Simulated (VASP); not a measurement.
Here is a VASP 6.6.1 calculation.

File INCAR:

```
SYSTEM = Si3B5
  PREC = Accurate
  ENCUT = 500
  EDIFF = 1E-6
  ISMEAR = 0
  SIGMA = 0.2
  LREAL = .FALSE.
  LASPH = .TRUE.
  NELM = 120
  ALGO = Normal
  ISIF = 2
  LWAVE = .FALSE.
  LCHARG = .FALSE.
  GGA = PE
  NBANDS = 24
  GGA_COMPAT = .FALSE.
```

File KPOINTS:

```
regular mesh
0
G
  5 5 2
  0 0 0
```

POSCAR

```
Si3B5
1.0
    5.0882216614      0.0000000000      0.0000000000
   -2.5441108307      4.4065292189      0.0000000000
    0.0000000000      0.0000000000      4.5776625029
Si B
3 5
Direct
    0.4970667149      0.0000000000      0.0000000000
    0.0000000000      0.4970667149      0.0000000000
    0.5029332851      0.5029332851      0.0000000000
    0.3333333333      0.6666666667      0.6785288093
    0.3333333333      0.6666666667      0.3214711907
    0.6666666667      0.3333333333      0.3214711907
    0.6666666667      0.3333333333      0.6785288093
    0.0000000000      0.0000000000      0.5000000000
```

Potentials or basis: VASP PAW PBE potentials, release 64 (Si, B).

The run is started by

```bash
$ cat potpaw_PBE.64/Si/POTCAR potpaw_PBE.64/B/POTCAR > POTCAR
$ mpirun -np 1 vasp_std > vasp.out
```

(1) Predict the band gap on the k mesh.

(2) What does it give for the largest force?

(3) Predict the pressure.

Results:

(1) zero (an odd number of electrons rules out a gap without spin polarisation).

(2) 0.030 eV/Å.

(3) 0.0 GPa.

Caveat: the k points lie up to 0.69 Å⁻¹ apart, too coarse for converged energies and pressures of a metal; an odd number of electrons without spin polarisation forces a metal; a magnetic or distorted state may lie lower.

Time and hardware: the PBE single point behind this (8 atoms in its input) took 57 s of wall time on one MPI rank of Intel Xeon 8481C. The host was shared with other jobs.
